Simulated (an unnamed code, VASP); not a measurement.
Ge2TeO3: VASP beside the unnamed code

Contents of INCAR:

```
PREC = Accurate ; ENCUT = 600
EDIFF = 1E-6 ; ISMEAR = 0
SIGMA = 0.1 ; LREAL = F
LASPH = T ; NELM = 100
ALGO = Fast ; ISIF = 3
LWAVE = F ; LCHARG = F
GGA = PE ; IBRION = 2
NSW = 90 ; EDIFFG = -0.04
```

The input KPOINTS:

```
Automatic mesh
0
Gamma
  4 4 6
```

The input POSCAR:

```
Ge2TeO3
1.0
    5.7143844123      0.0000000000      0.0000000000
    0.0000000000      5.7143844123      0.0000000000
    0.0000000000      0.0000000000      3.6139508349
Ge Te O
2 1 3
Direct
    0.5000000000      0.0000000000      0.0000000000
    0.0000000000      0.5000000000      0.0000000000
    0.5000000000      0.5000000000      0.0000000000
    0.5000000000      0.0000000000      0.5000000000
    0.0000000000      0.5000000000      0.5000000000
    0.0000000000      0.0000000000      0.5000000000
```

Input for the unnamed code:

```yaml
crystal:
  lattice:
    - [5.7143844123, 0.0, 0.0]
    - [0.0, 5.7143844123, 0.0]
    - [0.0, 0.0, 3.6139508349]
  atoms:
    - { symbol: Ge, position: [0.5, 0.0, 0.0] }
    - { symbol: Ge, position: [0.0, 0.5, 0.0] }
    - { symbol: Te, position: [0.5, 0.5, 0.0] }
    - { symbol: O, position: [0.5, 0.0, 0.5] }
    - { symbol: O, position: [0.0, 0.5, 0.5] }
    - { symbol: O, position: [0.0, 0.0, 0.5] }
basis:
  ecutwfc: 420
kpoints:
  mp_grid: { grid: [4, 4, 6] }
hamiltonian:
  xc: pbe
scf:
  occupations: { method: gaussian, width: 0.1 }
  lower_state_search: "off"
output:
  forces: true
  stress: true
  eigenvalues: true
relax:
  adjacent_minimum: "off"
  f_tol: 0.04
  max_steps: 70
  cell: { stress_tol: 0.4 }
```

Alike in both runs: task relaxation of cell and atoms; functional PBE; k mesh 4 × 4 × 6; occupations gaussian, width 0.1 eV; no spin polarisation.

|  | VASP | unnamed code |
| --- | --- | --- |
| version | VASP 6.6.1 | unnamed code |
| potentials or method | VASP PAW PBE potentials, release 64 (Ge_d, Te, O) | scalar-relativistic, plane waves, PAW |
| plane-wave cutoff (eV) | 600 | 420 |
| valence electrons in the cell | 52 | 62 |

|  | VASP | unnamed code | unnamed code less VASP |
| --- | --- | --- | --- |
| gap on the k mesh at the Fermi level, each at its own relaxed structure (eV) | none | none | - |
| relaxed volume (Å³/atom) | 19.55 | 19.53 | -0.015 |
| relaxed length of the cell vector where the two differ most in proportion (Å) | 3.601 | 3.607 | +0.0053 |

A gap of «none» marks a metal or a gap that the smearing closes. VASP's potentials hold 52 valence electrons a cell and the unnamed code's 62, so a difference there can come from the potentials and not from the codes.

Spin-orbit coupling is off throughout.

Time and hardware:

- unnamed code: 24 s of wall time on 1 thread of an Intel Xeon Platinum 8488C (Sapphire Rapids), started by `dft run input.yaml --threads 1 --pin off --max-ram 2560MiB --backend cpu --events-out ev --progress --plain --runs-dir out`.

Each time is that of a single run on a host shared with other jobs, which can slow it. The unnamed code's time covers its whole relaxation, of 4 steps. The unnamed code was a development build.
